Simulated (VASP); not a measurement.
Set up this calculation in VASP 6.6.1, as the native input.

- Task: single point
- Functional: LDA
- Potentials or basis: VASP PAW LDA potentials, release 64 (F, Li_sv)
- Cutoff: 750 eV
- k mesh: 11 × 11 × 11
- Occupations: fermi-dirac, width 0.05 eV
- Spin: no spin polarisation
- Dipole correction: no
- Further INCAR settings: ALGO = Normal; EDIFF = 1e-06; NBANDS = 12

The structure of LiF lies in POSCAR:

```
LiF
1.0
    0.0000000000      2.0405030393      2.0405030393
    2.0405030393      0.0000000000      2.0405030393
    2.0405030393      2.0405030393      0.0000000000
F Li
1 1
Direct
    0.5000000000      0.5000000000      0.5000000000
    0.0000000000      0.0000000000      0.0000000000
```

The input as run:

INCAR

```
PREC     = Accurate       # precision mode
ENCUT    = 750            # plane-wave cutoff, eV
EDIFF    = 1E-6           # SCF threshold, eV
ISMEAR   = -1             # smearing method
SIGMA    = 0.05           # smearing width, eV
LREAL    = F              # projectors in reciprocal space
LASPH    = T              # aspherical terms in the spheres
NELM     = 120            # most SCF steps
ALGO     = Normal         # electronic algorithm
ISIF     = 2              # what is computed and relaxed
LWAVE    = F              # write WAVECAR
LCHARG   = F              # write CHGCAR
NBANDS   = 12             # bands
GGA_COMPAT= F
```

KPOINTS

```
Automatic mesh
0
Gamma
  11 11 11
```

Potentials or basis: VASP PAW LDA potentials, release 64 (F, Li_sv).

Run with:

```console
$ cat potpaw_LDA.64/F/POTCAR potpaw_LDA.64/Li_sv/POTCAR > POTCAR
$ mpirun -np 1 vasp_std > vasp.out
```

It gave:

```json
{
  "Pressure": "-9.0 GPa",
  "Band gap on the k mesh": "8.48 eV"
}
```

Caveat: the cell stands under tension; an odd mesh through Γ misses points on the zone boundary, where band edges can lie.

It took 18 s on 1 thread of Intel(R) Xeon(R) Platinum 8259CL CPU @ 2.50GHz (Skylake/Cascade Lake) (shared host), peak memory 0.14 GiB.
